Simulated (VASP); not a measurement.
# Co3C2 (P-3m1) in VASP: notebook

Co3C2 is run at these levels: PBE; tasks: single point, relaxation of cell and atoms.

Program: VASP 6.6.1. These are calculated values, not measurements. Logs are shortened: lines on timing, memory, paths and dates and some standing lists are left out, and cuts for length are marked.

### Step 1. The cell of the first run

The structure is trigonal, space group P-3m1 (No. 164). Conventional cell: a = 3.202 Å, b = 3.202 Å, c = 4.981 Å, α = 90.00°, β = 90.00°, γ = 120.00°. Within 2.9 Å of Co (site symmetry -3m) lie 6 C at 2.22 Å and 6 Co at 2.56 Å. Within 2.6 Å of Co (site symmetry 3m) lie 4 C at 1.93 to 1.99 Å and 6 Co at 2.35 to 2.56 Å. Within 2.6 Å of C (site symmetry 3m) lie 7 Co at 1.93 to 2.22 Å.

### Step 2. Single point, PBE, collinear spin, ferromagnetic start

Input file INCAR:

```
SYSTEM = Co3C2
PREC = Accurate ; ENCUT = 520
EDIFF = 1E-7 ; ISMEAR = 0
SIGMA = 0.1 ; LREAL = .FALSE.
LASPH = .TRUE. ; NELM = 150
ALGO = Normal ; ISIF = 2
LWAVE = .FALSE. ; LCHARG = .FALSE.
ISPIN = 2 ; MAGMOM = 3 3 3 0 0
LORBIT = 11 ; LMAXMIX = 4
GGA = PE ; NBANDS = 30
```

Input file KPOINTS:

```
Automatic mesh
0
G
  6 6 4
  0 0 0
```

Input file POSCAR:

```
Co3C2
1.0
    3.2018115537      0.0000000000      0.0000000000
   -1.6009057768      2.7728501436      0.0000000000
    0.0000000000      0.0000000000      4.9814986863
Co C
3 2
Direct
    0.0000000000      0.0000000000      0.0000000000
    0.3333333333      0.6666666667      0.6450000000
    0.6666666667      0.3333333333      0.3550000000
    0.3333333333      0.6666666667      0.2450000000
    0.6666666667      0.3333333333      0.7550000000
```

Potentials or basis: VASP PAW PBE potentials, release 64 (Co, C).

Run with:

```console
$ cat potpaw_PBE.64/Co/POTCAR potpaw_PBE.64/C/POTCAR > POTCAR
$ mpirun -np 1 vasp_std > vasp.out
```

OUTCAR:

```text
SYSTEM = Co3C2
   PREC = Accurate
   ENCUT = 520
   EDIFF = 1E-7
   ISMEAR = 0
   LREAL = .FALSE.
   LASPH = .TRUE.
   NELM = 150
   ISIF = 2
   ISPIN = 2
   LORBIT = 11
   GGA = PE

 ion  position               nearest neighbor table
   1  0.000  0.000  0.000-   4 2.22   5 2.22   4 2.22   5 2.22   5 2.22   4 2.22   2 2.56   3 2.56
                             2 2.56   3 2.56   2 2.56   3 2.56
   2  0.333  0.667  0.645-   5 1.93   5 1.93   5 1.93   4 1.99   3 2.35   3 2.35   3 2.35   1 2.56
                             1 2.56   1 2.56
   3  0.667  0.333  0.355-   4 1.93   4 1.93   4 1.93   5 1.99   2 2.35   2 2.35   2 2.35   1 2.56
                             1 2.56   1 2.56
   4  0.333  0.667  0.245-   3 1.93   3 1.93   3 1.93   2 1.99   1 2.22   1 2.22   1 2.22
   5  0.667  0.333  0.755-   2 1.93   2 1.93   2 1.93   3 1.99   1 2.22   1 2.22   1 2.22

  LATTYP: Found a hexagonal cell.
 ALAT       =     3.2018115537
 C/A-ratio  =     1.5558375634

  Lattice vectors:

 A1 = (   3.2018115537,   0.0000000000,   0.0000000000)
 A2 = (  -1.6009057768,   2.7728501436,   0.0000000000)
 A3 = (   0.0000000000,   0.0000000000,   4.9814986863)

Analysis of symmetry for initial positions (statically):
=====================================================================
 Subroutine PRICEL returns:
 Original cell was already a primitive cell.

 Routine SETGRP: Setting up the symmetry group for a
 hexagonal supercell.

 Subroutine GETGRP returns: Found 12 space group operations
 (whereof 12 operations were pure point group operations)
 out of a pool of 24 trial point group operations.

The static configuration has the point symmetry D_3d.

Analysis of symmetry for dynamics (positions and initial velocities):
=====================================================================
 Subroutine PRICEL returns:
 Original cell was already a primitive cell.

 Routine SETGRP: Setting up the symmetry group for a
 hexagonal supercell.

 Subroutine GETGRP returns: Found 12 space group operations
 (whereof 12 operations were pure point group operations)
 out of a pool of 24 trial point group operations.

The dynamic configuration has the point symmetry D_3d.

Analysis of structural, dynamic, and magnetic symmetry:
=====================================================================
 Subroutine PRICEL returns:
 Original cell was already a primitive cell.

[... 141 lines left out ...]
   LEPSILON=     F    determine dielectric tensor
   LRPA    =     F    only Hartree local field effects (RPA)
 spin polarized calculation
 Gauss-broadening in eV      SIGMA  =   0.10
  energy-cutoff  :      520.00
  volume of cell :       44.23
 maximum number of plane-waves:      1206
   NGX = 11   NGY = 11   NGZ = 19

 number of electron      35.0000018 magnetization       0.0162100

 number of electron      35.0000018 magnetization      -0.0018098

 Free energy of the ion-electron system (eV)
  ---------------------------------------------------
  ext. energy  EPLUGINS =         0.00000000
  ---------------------------------------------------
  free energy    TOTEN  =       -37.98195765 eV

  energy without entropy =      -37.95926970  energy(sigma->0) =      -37.97061368

 E-fermi :  10.2540     XC(G=0): -13.3417

 val. band max:       10.2521282131   @ k =   0.3333   0.1667   0.5000
 cond. band min:      10.2793077799   @ k =   0.0000   0.3333   0.2500
 fundamental gap:      0.0271795668
 Fermi energy:        10.2540104684

 spin component 1

 k-point     1 :       0.0000    0.0000    0.0000
  band No.  band energies     occupation
      1      -4.1138      1.00000
      2      -1.4602      1.00000
      3       3.1718      1.00000
      4       5.0719      1.00000
      5       5.0719      1.00000
      6       5.1590      1.00000
[... 757 lines left out ...]
     28      23.0451      0.00000
     29      23.0451      0.00000
 Fermi energy:        10.2540104684

 spin component 2

 k-point     1 :       0.0000    0.0000    0.0000
  band No.  band energies     occupation
      1      -4.1137      1.00000
      2      -1.4602      1.00000
      3       3.1718      1.00000
      4       5.0717      1.00000
      5       5.0717      1.00000
      6       5.1588      1.00000
[... 757 lines left out ...]
     28      23.0450      0.00000
     29      23.0450      0.00000
 [bands above 29 left out]

------------------------ aborting loop because EDIFF is reached ----------------------------------------

  FORCE on cell =-STRESS in cart. coord.  units (eV):
  Direction    XX          YY          ZZ          XY          YZ          ZX
  --------------------------------------------------------------------------------------
  -------------------------------------------------------------------------------------
  Total       -2.7959757     -2.7959757     -1.1871651     -0.0000000      0.0000000     -0.0000000
  in kB     -101.2888842   -101.2888842    -43.0070369     -0.0000000      0.0000000     -0.0000000
  external PRESSURE =     -81.8616017 kB  Pullay stress =       0.0000000 kB

 VOLUME and BASIS-vectors are now :
 -----------------------------------------------------------------------------
  energy-cutoff  :      520.00
  volume of cell :       44.23
      direct lattice vectors                 reciprocal lattice vectors
     3.201811554  0.000000000  0.000000000     0.312323191  0.180319878  0.000000000
    -1.600905777  2.772850144  0.000000000     0.000000000  0.360639756  0.000000000
     0.000000000  0.000000000  4.981498686     0.000000000  0.000000000  0.200742801

 POSITION                                       TOTAL-FORCE (eV/Angst)
 -----------------------------------------------------------------------------------
      0.00000      0.00000      0.00000        -0.000000      0.000000     -0.000000
     -0.00000      1.84857      3.21307        -0.000000      0.000000      1.935217
      1.60091      0.92428      1.76843         0.000000      0.000000     -1.935217
     -0.00000      1.84857      1.22047        -0.000000      0.000000      0.268190
      1.60091      0.92428      3.76103         0.000000      0.000000     -0.268190
 -----------------------------------------------------------------------------------
    total drift:                                0.000000      0.000000     -0.000000

  FREE ENERGIE OF THE ION-ELECTRON SYSTEM (eV)
  ---------------------------------------------------
  free  energy   TOTEN  =       -37.9819576526 eV

  energy  without entropy=      -37.9592697016  energy(sigma->0) =      -37.97061368

 total charge

# of ion       s       p       d       tot
------------------------------------------
    1        0.357   0.489   7.386   8.233
    2        0.500   0.727   7.519   8.746
    3        0.500   0.727   7.519   8.746
    4        0.872   1.426   0.000   2.298
    5        0.872   1.426   0.000   2.298
--------------------------------------------------
tot          3.102   4.796  22.424  30.321

 magnetization (x)

# of ion       s       p       d       tot
------------------------------------------
    1       -0.000  -0.000  -0.001  -0.001
    2        0.000  -0.000  -0.000  -0.000
    3        0.000  -0.000  -0.000  -0.000
    4        0.000   0.000   0.000   0.000
    5        0.000   0.000   0.000   0.000
--------------------------------------------------
tot          0.000   0.000  -0.002  -0.002
```

Run time: 41 s. Hardware: 1 thread of Intel Xeon 6975P-C (Granite Rapids), shared host; peak memory 0.2 GiB.

What came out:

| Property | Result |
| --- | --- |
| Free energy | -37.9820 eV |
| Pressure | -8.2 GPa |
| Largest force | 1.935 eV/Å |
| Net moment | 0.00 μB per cell |
| Valence electrons inside the program's atomic spheres | Co 8.23, 8.75 (each value once); C 2.30 |

Forces on the atoms (eV/Å):
```
Co   0.000  0.000  0.000
Co   0.000  0.000  1.935
Co   0.000  0.000 -1.935
C    0.000  0.000  0.268
C    0.000  0.000 -0.268
```

Stress tensor (GPa, compression positive):
```
-10.13   0.00   0.00
  0.00 -10.13   0.00
  0.00   0.00  -4.30
```

Levels at points of the mesh, in eV from the Fermi level:
Spin up:
```tsv
k point	band 15	band 16	band 17	band 18	band 19	band 20	band 21	band 22
(0.00, 0.00, 0.00)	-0.89	-0.83	-0.83	-0.69	3.09	3.33	3.33	3.65
(0.50, 0.00, 0.00)	-1.05	-0.77	-0.76	-0.72	0.09	0.83	0.99	2.39
(0.00, 0.00, 0.50)	-1.42	-1.25	0.10	0.10	3.01	3.01	3.31	4.23
(0.50, 0.00, 0.50)	-1.02	-0.85	-0.82	-0.43	0.78	1.54	2.02	2.34
```
Spin down:
```tsv
k point	band 16	band 17	band 18	band 19	band 20	band 21
(0.00, 0.00, 0.00)	-0.83	-0.83	-0.69	3.09	3.33	3.33
(0.50, 0.00, 0.00)	-0.77	-0.76	-0.72	0.09	0.83	0.99
(0.00, 0.00, 0.50)	-1.25	0.10	0.10	3.01	3.01	3.31
(0.50, 0.00, 0.50)	-0.85	-0.82	-0.43	0.78	1.54	2.02
```

Caveat: the k points lie up to 0.38 Å⁻¹ apart; forces of over 1 eV/Å act on the atoms, so gaps and moduli don't describe the material at rest.

### Step 3. Relaxation of cell and atoms, PBE

This run uses another cell than the first one, of 8.59 Å³/atom.

Input file INCAR:

```
PREC = Accurate
ENCUT = 600
EDIFF = 1E-6
ISMEAR = 0
SIGMA = 0.1
LREAL = F
LASPH = T
NELM = 100
ALGO = Normal
ISIF = 3
LWAVE = F
LCHARG = F
GGA = PE
IBRION = 2
NSW = 100
EDIFFG = -0.01
```

Input file KPOINTS:

```
Automatic mesh
0
Gamma
  12 12 8
```

Input file POSCAR:

```
Co3C2
1.0
    3.1359469235      0.0000000000      0.0000000000
   -1.5679734617      2.7158097006      0.0000000000
    0.0000000000      0.0000000000      5.0402657076
Co C
3 2
Direct
    0.0000000000      0.0000000000      0.0000000000
    0.3333333333      0.6666666667      0.6613743791
    0.6666666667      0.3333333333      0.3386256209
    0.3333333333      0.6666666667      0.2424351384
    0.6666666667      0.3333333333      0.7575648616
```

Potentials or basis: VASP PAW PBE potentials, release 64 (Co, C).

Run with:

```console
$ cat potpaw_PBE.64/Co/POTCAR potpaw_PBE.64/C/POTCAR > POTCAR
$ mpirun -np 1 vasp_std > vasp.out
```

OUTCAR:

```text
PREC = Accurate
   ENCUT = 600
   EDIFF = 1E-6
   ISMEAR = 0
   LREAL = F
   LASPH = T
   NELM = 100
   ISIF = 3
   GGA = PE
   IBRION = 2
   NSW = 100
   EDIFFG = -0.01

 ion  position               nearest neighbor table
   1  0.000  0.000  0.000-   4 2.18   5 2.18   4 2.18   5 2.18   5 2.18   4 2.18   2 2.49   3 2.49
                             2 2.49   3 2.49   2 2.49   3 2.49
   2  0.333  0.667  0.661-   5 1.87   5 1.87   5 1.87   4 2.11   3 2.43   3 2.43   3 2.43   1 2.49
                             1 2.49   1 2.49
   3  0.667  0.333  0.339-   4 1.87   4 1.87   4 1.87   5 2.11   2 2.43   2 2.43   2 2.43   1 2.49
                             1 2.49   1 2.49
   4  0.333  0.667  0.242-   3 1.87   3 1.87   3 1.87   2 2.11   1 2.18   1 2.18   1 2.18
   5  0.667  0.333  0.758-   2 1.87   2 1.87   2 1.87   3 2.11   1 2.18   1 2.18   1 2.18

  LATTYP: Found a hexagonal cell.
 ALAT       =     3.1359469235
 C/A-ratio  =     1.6072547880

  Lattice vectors:

 A1 = (   3.1359469235,   0.0000000000,   0.0000000000)
 A2 = (  -1.5679734617,   2.7158097006,   0.0000000000)
 A3 = (   0.0000000000,   0.0000000000,   5.0402657076)

Analysis of symmetry for initial positions (statically):
=====================================================================
[... 187 lines left out ...]
  -------------------------------------------------------------------------------------
  Total       -0.1009556     -0.1009556     -0.3361710     -0.0000000      0.0000000      0.0000000
  in kB       -3.7680764     -3.7680764    -12.5472749     -0.0000000      0.0000000      0.0000000
  external PRESSURE =      -6.6944759 kB  Pullay stress =       0.0000000 kB
[... 182 lines left out ...]
--------------------------------------- Ionic step        6  -------------------------------------------

 number of electron      34.9999992 magnetization

 Free energy of the ion-electron system (eV)
  ---------------------------------------------------
  ext. energy  EPLUGINS =         0.00000000
  ---------------------------------------------------
  free energy    TOTEN  =       -38.22154578 eV

  energy without entropy =      -38.21110049  energy(sigma->0) =      -38.21632313

 E-fermi :  10.7655     XC(G=0): -13.5286

 val. band max:       10.7625687775   @ k =   0.0000   0.1667   0.3750
 cond. band min:      10.7708551119   @ k =   0.0000   0.3333   0.2500
 fundamental gap:      0.0082863345
 Fermi energy:        10.7654721632

 k-point     1 :       0.0000    0.0000    0.0000
  band No.  band energies     occupation
      1      -3.9024      2.00000
      2      -1.2386      2.00000
      3       3.3071      2.00000
      4       5.2078      2.00000
      5       5.2078      2.00000
      6       5.4875      2.00000
[... 565 lines left out ...]
     20      13.6318      0.00000
     21      13.6685      0.00000

 [... further k-points ...]

------------------------ aborting loop because EDIFF is reached ----------------------------------------

  FORCE on cell =-STRESS in cart. coord.  units (eV):
  Direction    XX          YY          ZZ          XY          YZ          ZX
  --------------------------------------------------------------------------------------
  -------------------------------------------------------------------------------------
  Total       -0.0032037     -0.0032037     -0.0184028     -0.0000000      0.0000000      0.0000000
  in kB       -0.1199118     -0.1199118     -0.6888105     -0.0000000      0.0000000      0.0000000
  external PRESSURE =      -0.3095447 kB  Pullay stress =       0.0000000 kB
[... 20 lines left out ...]
  FREE ENERGIE OF THE ION-ELECTRON SYSTEM (eV)
  ---------------------------------------------------
  free  energy   TOTEN  =       -38.2215457802 eV

  energy  without entropy=      -38.2111004878  energy(sigma->0) =      -38.21632313

 reached required accuracy - stopping structural energy minimisation
```

Run time: 7.6 min. Hardware: 1 thread of Intel Xeon 6975P-C (Granite Rapids), shared host; peak memory 0.27 GiB.

What came out:

| Item | Value |
| --- | --- |
| Free energy | -38.2215 eV |
| Relaxed volume | 8.56 Å³/atom |
| Relaxed cell | a = 3.139 Å, b = 3.139 Å, c = 5.016 Å, α = 90.00°, β = 90.00°, γ = 120.00° |
| Space group after relaxing (to 0.1 Å) | P-3m1 (No. 164) |
| Energy gained by relaxing | 0.1 meV/atom |
| Ionic steps | 6 |
| Pressure after relaxing | 0.0 GPa |
| Largest force after relaxing | 0.010 eV/Å |
| Band gap on the k mesh | zero (an odd number of electrons rules out a gap without spin polarisation) |

Forces in eV/Å, atoms in the order of the input:
```
Co   0.000  0.000  0.000
Co   0.000  0.000 -0.004
Co   0.000  0.000  0.004
C    0.000  0.000  0.010
C    0.000  0.000 -0.010
```

The path:
```tsv
step	energy change (eV)	largest force (eV/Å)	pressure (GPa)	volume (Å³)
1	0.0000	0.0169	-0.67	42.93
2	-0.0002	0.0236	0.79	42.70
3	-0.0004	0.0210	0.28	42.80
4	-0.0007	0.0102	0.14	42.80
5	-0.0007	0.0178	0.02	42.80
6	-0.0007	0.0098	-0.03	42.80
```

Final structure:
```xyz
5
Lattice="3.1391 0.0000 0.0000 -1.5696 2.7185 0.0000 0.0000 0.0000 5.0159" Properties=species:S:1:pos:R:3 pbc="T T T"
Co    1.5696    2.7185    0.0000
Co    0.0000    1.8124    3.3180
Co    1.5696    0.9062    1.6980
C     0.0000    1.8124    1.2146
C     1.5696    0.9062    3.8014
```

Caveat: the run has no spin polarisation. Spin polarisation is off, so any magnetic state and its effect on volume and gap are missing.
